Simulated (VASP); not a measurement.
Here is a VASP 6.6.1 calculation.

Contents of INCAR:

```
SYSTEM = HgTe
ALGO = Normal
EDIFF = 1E-6
ENCUT = 520
GGA = PS
ISIF = 2
ISMEAR = 0
LASPH = .True.
LCHARG = .True.
LELF = .True.
LREAL = .False.
LVHAR = .True.
LWAVE = .False.
NBANDS = 36
NELM = 100
PREC = Accurate
SIGMA = 0.02
```

Contents of KPOINTS:

```
k-points
0
Gamma
  12 12 4
  0 0 0
```

The input POSCAR:

```
HgTe
1.0
    4.5111783451      0.0000000000      0.0000000000
   -2.2555891726      3.9067950479      0.0000000000
    0.0000000000      0.0000000000     10.1606061962
Hg Te
3 3
Direct
    0.6441468954      0.6441468954      0.0000000000
    0.3558531046      0.0000000000      0.6666666667
    0.0000000000      0.3558531046      0.3333333333
    0.5411585444      0.5411585444      0.5000000000
    0.4588414556      0.0000000000      0.1666666667
    0.0000000000      0.4588414556      0.8333333333
```

Potentials or basis: VASP PAW PBE potentials, release 64 (Hg, Te).

Run with:

```sh
$ cat potpaw_PBE.64/Hg/POTCAR potpaw_PBE.64/Te/POTCAR > POTCAR
$ mpirun -np 1 vasp_std > vasp.out
```

Question: What does it give for the band gap on the k mesh?

Answer: 0.34 eV (least direct gap 0.56 eV).

Question: What does it give for the largest force?

Answer: 0.037 eV/Å.

Question: Predict the pressure.

Answer: 0.2 GPa.

Forces on the atoms (eV/Å):
```
Hg  -0.005 -0.009  0.000
Hg   0.010  0.000  0.000
Hg  -0.005  0.009  0.000
Te   0.018  0.032  0.000
Te  -0.037  0.000  0.000
Te   0.018 -0.032  0.000
```

Caveat: the PAW data sets were made with another functional, which shifts forces and pressure a little; spin-orbit coupling is left out, which moves the levels of the heavy elements. A k mesh can miss the band edges.

Run time: the PBEsol single point behind this (6 atoms in its input) took 12 min (wall time) on one MPI rank of Intel Xeon 8259CL. The host was shared with other jobs.
